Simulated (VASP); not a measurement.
Runs of VASP 6.6.1 on AlNi2. The typed cell holds 6 atoms: a = 3.884 Å, b = 3.904 Å, c = 4.801 Å, α = 91.39°, β = 88.77°, γ = 119.73°. 

```tsv
k mesh	gap on the mesh (eV)	pressure (GPa)	largest force (eV/Å)
4 × 4 × 2	none	16.7	2.61
8 × 8 × 6	none	16.6	2.61
4 × 4 × 4	none	16.7	2.58
6 × 6 × 4	none	16.7	2.61
2 × 2 × 2	none	(a)	(b)
1 × 1 × 1	0.81	18.9	2.66
```

Alike in all rows: task single point; level PBEsol; potentials or basis VASP PAW PBE potentials, release 64 (Al, Ni); no spin polarisation; cell as given; cutoff (eV) 520; smearing gaussian 0.1 eV.

Question: Fill in the values left out.

Answer: (a) 14.4; (b) 2.59.

Caveats: some runs use coarse meshes; the PAW data sets were made with another functional, which shifts forces and pressure a little.

A k mesh can miss the band edges.

A gap of «none» marks levels without a gap at the run's occupations.

Time and hardware: 6 timed runs behind this (PBEsol single point; inputs of 6 atoms) took 14 s to 12 min of wall time each (median 81 s), on one MPI rank of AMD EPYC 7R43 (Zen 3). The hosts were shared with other jobs, which can slow a run.
